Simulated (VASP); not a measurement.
# NaI (P6_3/mmc) in VASP: settings compared, part 2 of 2

VASP 6.6.1. Earlier steps stand in the parts before.

## Step 5: Relaxation of cell and atoms, PBE

This run uses another cell than the first one, of 34.00 Å³/atom.

The input, INCAR:

```
PREC     = Accurate       # precision mode
ENCUT    = 600            # plane-wave cutoff, eV
EDIFF    = 1E-7           # SCF threshold, eV
ISMEAR   = -1             # smearing method
SIGMA    = 0.02           # smearing width, eV
LREAL    = False          # projectors in reciprocal space
LASPH    = True           # aspherical terms in the spheres
NELM     = 60             # most SCF steps
ALGO     = Normal         # electronic algorithm
ISIF     = 3              # what is computed and relaxed
LWAVE    = False          # write WAVECAR
LCHARG   = False          # write CHGCAR
GGA      = PE             # functional
IBRION   = 2              # ionic algorithm
NSW      = 80             # ionic steps
EDIFFG   = -0.005         # ionic threshold
```

The input, KPOINTS:

```
regular mesh
0
Gamma
  6 6 4
```

The input, POSCAR:

```
NaI
1.0
    5.0085628852      0.0000000000      0.0000000000
   -2.5042814426      4.3375426950      0.0000000000
    0.0000000000      0.0000000000      6.2603709000
Na I
2 2
Direct
    0.3333333333      0.6666666667      0.2500000000
    0.6666666667      0.3333333333      0.7500000000
    0.6666666667      0.3333333333      0.2500000000
    0.3333333333      0.6666666667      0.7500000000
```

Potentials or basis: VASP PAW PBE potentials, release 64 (Na_pv, I).

On the command line:

```console
> cat potpaw_PBE.64/Na_pv/POTCAR potpaw_PBE.64/I/POTCAR > POTCAR
> mpirun -np 1 vasp_std > vasp.out
```

OUTCAR:

```text
PREC = Accurate
   ENCUT = 600
   EDIFF = 1E-7
   ISMEAR = -1
   LREAL = False
   LASPH = True
   NELM = 60
   ISIF = 3
   GGA = PE
   IBRION = 2
   NSW = 80
   EDIFFG = -0.005

 ion  position               nearest neighbor table
   1  0.333  0.667  0.250-   3 2.89   3 2.89   3 2.89   4 3.13   4 3.13
   2  0.667  0.333  0.750-   4 2.89   4 2.89   4 2.89   3 3.13   3 3.13
   3  0.667  0.333  0.250-   1 2.89   1 2.89   1 2.89   2 3.13   2 3.13
   4  0.333  0.667  0.750-   2 2.89   2 2.89   2 2.89   1 3.13   1 3.13

  LATTYP: Found a hexagonal cell.
 ALAT       =     5.0085628852
 C/A-ratio  =     1.2499335725

  Lattice vectors:

 A1 = (   5.0085628852,   0.0000000000,   0.0000000000)
 A2 = (  -2.5042814426,   4.3375426950,   0.0000000000)
 A3 = (   0.0000000000,   0.0000000000,   6.2603709000)

Analysis of symmetry for initial positions (statically):
[... 256 lines left out ...]
 cond. band min:       3.1645323580   @ k =   0.0000   0.0000   0.0000
 fundamental gap:      3.5216871926
 Fermi energy:         0.0201559459

 k-point     1 :       0.0000    0.0000    0.0000
  band No.  band energies     occupation
      1     -22.8523      2.00000
      2     -22.8522      2.00000
      3     -22.8509      2.00000
      4     -22.8509      2.00000
      5     -22.8507      2.00000
      6     -22.8470      2.00000
[... 581 lines left out ...]
--------------------------------------- Ionic step        7  -------------------------------------------

 number of electron      28.0000015 magnetization

 Free energy of the ion-electron system (eV)
  ---------------------------------------------------
  ext. energy  EPLUGINS =         0.00000000
  ---------------------------------------------------
  free energy    TOTEN  =       -10.66987570 eV

  energy without entropy =      -10.66987570  energy(sigma->0) =      -10.66987570

 E-fermi :  -0.1147     XC(G=0):  -6.6585

 val. band max:       -0.4998972964   @ k =   0.0000   0.0000   0.0000
 cond. band min:       3.0152246661   @ k =   0.0000   0.0000   0.0000
 fundamental gap:      3.5151219625
 Fermi energy:        -0.1146953095

 k-point     1 :       0.0000    0.0000    0.0000
  band No.  band energies     occupation
      1     -23.0034      2.00000
      2     -23.0034      2.00000
      3     -23.0021      2.00000
      4     -23.0020      2.00000
      5     -23.0000      2.00000
      6     -22.9966      2.00000
[... 461 lines left out ...]
  FREE ENERGIE OF THE ION-ELECTRON SYSTEM (eV)
  ---------------------------------------------------
  free  energy   TOTEN  =       -10.6698757025 eV

  energy  without entropy=      -10.6698757025  energy(sigma->0) =      -10.66987570

 reached required accuracy - stopping structural energy minimisation
```

OSZICAR:

```text
N       E                     dE             d eps       ncg     rms          rms(c)
DAV:   1     0.240764605936E+03    0.24076E+03   -0.13890E+04   756   0.158E+03
DAV:   2     0.105350680813E+02   -0.23023E+03   -0.22366E+03   940   0.357E+02
DAV:   3    -0.980121840508E+01   -0.20336E+02   -0.20211E+02   854   0.112E+02
[... 86 lines left out ...]
DAV:   4    -0.106698634846E+02   -0.17377E-04   -0.42872E-04   802   0.141E-01    0.496E-02
DAV:   5    -0.106698678436E+02   -0.43589E-05   -0.36368E-05   820   0.487E-02    0.115E-02
DAV:   6    -0.106698732317E+02   -0.53881E-05   -0.59434E-06   796   0.175E-02    0.683E-03
DAV:   7    -0.106698756324E+02   -0.24007E-05   -0.27142E-06   770   0.981E-03    0.219E-03
DAV:   8    -0.106698757025E+02   -0.70106E-07   -0.97937E-08   792   0.189E-03
   7 F= -.10669876E+02 E0= -.10669876E+02  d E =-.199716E-02
```

CONTCAR:

```text
NaI
   1.00000000000000
     5.4695973792435053    0.0000000000000000   -0.0000000000000000
    -2.7347986896217527    4.7368102788528237   -0.0000000000000000
     0.0000000000000000    0.0000000000000000    6.5284952630016040
  Na              I
     2     2
Direct
     0.3333333332999970    0.6666666667000030    0.2500000000000000
     0.6666666667000030    0.3333333332999970    0.7500000000000000
     0.6666666667000030    0.3333333332999970    0.2500000000000000
     0.3333333332999970    0.6666666667000030    0.7500000000000000

  0.00000000E+00  0.00000000E+00  0.00000000E+00
  0.00000000E+00  0.00000000E+00  0.00000000E+00
  0.00000000E+00  0.00000000E+00  0.00000000E+00
  0.00000000E+00  0.00000000E+00  0.00000000E+00
```

It took 9 min on 1 thread of Intel Xeon 8259CL, shared host; peak memory 0.31 GiB.

What came out:

```
Free energy                           : -10.6699 eV
Relaxed volume                        : 42.29 Å³/atom
Relaxed cell                          : a = 5.470 Å, b = 5.470 Å, c = 6.528 Å, α = 90.00°, β = 90.00°, γ = 120.00°
Space group after relaxing (to 0.1 Å) : P6_3/mmc (No. 194)
Energy gained by relaxing             : 96.6 meV/atom
Ionic steps                           : 7
Pressure after relaxing               : 0.0 GPa
Band gap on the k mesh                : 3.52 eV
```

Step by step:
```
step  energy change (eV)  largest force (eV/Å)  pressure (GPa)  volume (Å³)
   1              0.0000                0.0000            4.38       136.01
   2             -0.3289                0.0000            1.29       155.10
   3             -0.3807                0.0000            0.28       165.53
   4             -0.3845                0.0000            0.01       169.06
   5             -0.3845                0.0000           -0.04       169.77
   6             -0.3853                0.0000           -0.03       169.62
   7             -0.3865                0.0000            0.01       169.14
```

Final structure:
```
CELL_PARAMETERS angstrom
5.46960 0.00000 0.00000
-2.73480 4.73681 0.00000
0.00000 0.00000 6.52850
ATOMIC_POSITIONS crystal
Na 0.33333 0.66667 0.25000
Na 0.66667 0.33333 0.75000
I 0.66667 0.33333 0.25000
I 0.33333 0.66667 0.75000
```

Caveat: the volume moved by over 15 % at a fixed basis, so the end points are rough; spin-orbit coupling is left out, which moves the levels of the heavy elements. A k mesh can miss the band edges.

## Step 6: Relaxation of cell and atoms, PBEsol

Changes to INCAR since step 5:

```diff
@@ -7,3 +7,3 @@
 LASPH    = True           # aspherical terms in the spheres
-NELM     = 60             # most SCF steps
+NELM     = 80             # most SCF steps
 ALGO     = Normal         # electronic algorithm
@@ -12,3 +12,3 @@
 LCHARG   = False          # write CHGCAR
-GGA      = PE             # functional
+GGA      = PS             # functional
 IBRION   = 2              # ionic algorithm
```

The input, KPOINTS:

```
Automatic mesh
0
Gamma
  6 6 4
```

The input, POSCAR:

```
NaI
1.0
    5.4678343697      0.0000000000      0.0000000000
   -2.7339171848      4.7352834678      0.0000000000
    0.0000000000      0.0000000000      6.5291243091
Na I
2 2
Direct
    0.3333333333      0.6666666667      0.2500000000
    0.6666666667      0.3333333333      0.7500000000
    0.6666666667      0.3333333333      0.2500000000
    0.3333333333      0.6666666667      0.7500000000
```

Potentials or basis: VASP PAW PBE potentials, release 64 (Na_pv, I).

On the command line:

```console
> cat potpaw_PBE.64/Na_pv/POTCAR potpaw_PBE.64/I/POTCAR > POTCAR
> mpirun -np 1 vasp_std > vasp.out
```

OUTCAR:

```text
PREC = Accurate
   ENCUT = 600
   EDIFF = 1E-7
   ISMEAR = -1
   LREAL = False
   LASPH = True
   NELM = 80
   ISIF = 3
   GGA = PS
   IBRION = 2
   NSW = 80
   EDIFFG = -0.005

 ion  position               nearest neighbor table
   1  0.333  0.667  0.250-   3 3.16   3 3.16   3 3.16
   2  0.667  0.333  0.750-   4 3.16   4 3.16   4 3.16
   3  0.667  0.333  0.250-   1 3.16   1 3.16   1 3.16
   4  0.333  0.667  0.750-   2 3.16   2 3.16   2 3.16

  LATTYP: Found a hexagonal cell.
 ALAT       =     5.4678343697
 C/A-ratio  =     1.1940969436

  Lattice vectors:

 A1 = (   5.4678343697,   0.0000000000,   0.0000000000)
 A2 = (  -2.7339171848,   4.7352834678,   0.0000000000)
 A3 = (   0.0000000000,   0.0000000000,   6.5291243091)

Analysis of symmetry for initial positions (statically):
=====================================================================
 Subroutine PRICEL returns:
[... 218 lines left out ...]
 fundamental gap:      3.4603080254
 Fermi energy:        -0.0264850142

 k-point     1 :       0.0000    0.0000    0.0000
  band No.  band energies     occupation
      1     -22.7587      2.00000
      2     -22.7587      2.00000
      3     -22.7571      2.00000
      4     -22.7571      2.00000
      5     -22.7548      2.00000
      6     -22.7508      2.00000
[... 505 lines left out ...]
--------------------------------------- Ionic step        4  -------------------------------------------

 number of electron      27.9999994 magnetization

 Free energy of the ion-electron system (eV)
  ---------------------------------------------------
  ext. energy  EPLUGINS =         0.00000000
  ---------------------------------------------------
  free energy    TOTEN  =       -11.14387883 eV

  energy without entropy =      -11.14387883  energy(sigma->0) =      -11.14387883

 E-fermi :   0.0829     XC(G=0):  -6.9416

 val. band max:       -0.3146514707   @ k =   0.0000   0.0000   0.0000
 cond. band min:       3.1824171168   @ k =   0.0000   0.0000   0.0000
 fundamental gap:      3.4970685876
 Fermi energy:         0.0828977157

 k-point     1 :       0.0000    0.0000    0.0000
  band No.  band energies     occupation
      1     -22.5813      2.00000
      2     -22.5813      2.00000
      3     -22.5795      2.00000
      4     -22.5795      2.00000
      5     -22.5773      2.00000
      6     -22.5728      2.00000
[... 461 lines left out ...]
  FREE ENERGIE OF THE ION-ELECTRON SYSTEM (eV)
  ---------------------------------------------------
  free  energy   TOTEN  =       -11.1438788318 eV

  energy  without entropy=      -11.1438788318  energy(sigma->0) =      -11.14387883

 reached required accuracy - stopping structural energy minimisation
```

OSZICAR:

```text
N       E                     dE             d eps       ncg     rms          rms(c)
DAV:   1     0.225056391571E+03    0.22506E+03   -0.13528E+04   756   0.151E+03
DAV:   2     0.722525398111E+01   -0.21783E+03   -0.21199E+03   968   0.325E+02
DAV:   3    -0.107597327921E+02   -0.17985E+02   -0.17953E+02   842   0.103E+02
[... 41 lines left out ...]
DAV:   2    -0.111439073452E+02    0.97367E-04   -0.14914E-04   818   0.123E-01    0.320E-02
DAV:   3    -0.111438800597E+02    0.27286E-04   -0.75417E-05   878   0.761E-02    0.150E-02
DAV:   4    -0.111438797319E+02    0.32778E-06   -0.10101E-06   952   0.102E-02    0.136E-02
DAV:   5    -0.111438787696E+02    0.96229E-06   -0.19486E-07   608   0.437E-03    0.233E-03
DAV:   6    -0.111438788318E+02   -0.62264E-07   -0.22044E-07   580   0.583E-03
   4 F= -.11143879E+02 E0= -.11143879E+02  d E =-.137638E-01
```

Run time: 7.5 min. Hardware: 1 thread of Intel Xeon 8259CL, shared host; peak memory 0.4 GiB.

Results:

- Free energy: -11.1439 eV
- Relaxed volume: 40.36 Å³/atom
- Relaxed cell: a = 5.395 Å, b = 5.395 Å, c = 6.404 Å, α = 90.00°, β = 90.00°, γ = 120.00°
- Space group after relaxing (to 0.1 Å): P6_3/mmc (No. 194)
- Energy gained by relaxing: 3.4 meV/atom
- Ionic steps: 4
- Pressure after relaxing: 0.0 GPa
- Band gap on the k mesh: 3.50 eV

Step by step:
```
step  energy change (eV)  largest force (eV/Å)  pressure (GPa)  volume (Å³)
   1              0.0000                0.0000           -0.54       169.05
   2             -0.0095                0.0000           -0.31       165.60
   3             -0.0138                0.0000           -0.01       161.57
   4             -0.0138                0.0000            0.01       161.42
```

Final structure:
```yaml
crystal:
  lattice:
    - [5.39508, 0.00000, 0.00000]
    - [-2.69754, 4.67228, 0.00000]
    - [0.00000, 0.00000, 6.40381]
  atoms:
    - { symbol: Na, position: [0.33333, 0.66667, 0.25000] }
    - { symbol: Na, position: [0.66667, 0.33333, 0.75000] }
    - { symbol: I, position: [0.66667, 0.33333, 0.25000] }
    - { symbol: I, position: [0.33333, 0.66667, 0.75000] }
```

Levels at points of the mesh, in eV from the valence-band top:
```csv
k point,band 11,band 12,band 13,band 14,band 15,band 16,band 17,band 18
"(0.00, 0.00, 0.00)",-0.96,-0.38,-0.38,0.00,3.50,4.70,6.76,6.76
"(0.50, 0.00, 0.00)",-1.22,-1.00,-0.66,-0.30,4.98,5.44,6.45,6.84
"(0.00, 0.00, 0.50)",-0.68,-0.68,-0.68,-0.68,5.09,5.09,6.61,6.61
"(0.50, 0.00, 0.50)",-0.81,-0.81,-0.30,-0.30,5.29,5.29,7.05,7.05
```

Caveat: the PAW data sets were made with another functional, which shifts forces and pressure a little; spin-orbit coupling is left out, which moves the levels of the heavy elements.

## Step 7: Overview

```tsv
task	level	cell	cutoff (eV)	smearing	gap on the mesh (eV)	pressure (GPa)	relaxed volume (Å³/atom)
single point	PBE	a = 5.468, b = 5.468, c = 6.529 Å, angles 90.0, 90.0, 120.0°, 4 atoms	520	fermi-dirac 0.02 eV	3.52	0.0	-
single point	r2SCAN	a = 5.416, b = 5.416, c = 6.462 Å, angles 90.0, 90.0, 120.0°, 4 atoms	520	fermi-dirac 0.02 eV	4.19	-0.1	-
single point	r2SCAN	a = 5.416, b = 5.416, c = 6.462 Å, angles 90.0, 90.0, 120.0°, 4 atoms	520	gaussian 0.01 eV	4.19	-0.1	-
relaxation of cell and atoms	PBE	relaxed from a = 5.009, b = 5.009, c = 6.260 Å, angles 90.0, 90.0, 120.0°, 4 atoms	600	fermi-dirac 0.02 eV	3.52	0.0	42.29
relaxation of cell and atoms	PBEsol	relaxed from a = 5.468, b = 5.468, c = 6.529 Å, angles 90.0, 90.0, 120.0°, 4 atoms	600	fermi-dirac 0.02 eV	3.50	0.0	40.36
```

Alike in all rows: potentials or basis VASP PAW PBE potentials, release 64 (Na_pv, I); no spin polarisation; k mesh 6 × 6 × 4.

Caveats: spin-orbit coupling is left out, which moves the levels of the heavy elements; the PAW data sets were made with another functional, which shifts forces and pressure a little (at least some runs); the volume moved by over 15 % at a fixed basis, so the end points are rough (at least some runs).

Total energies depend on the potentials used, so only differences within one code and one set of settings carry meaning.
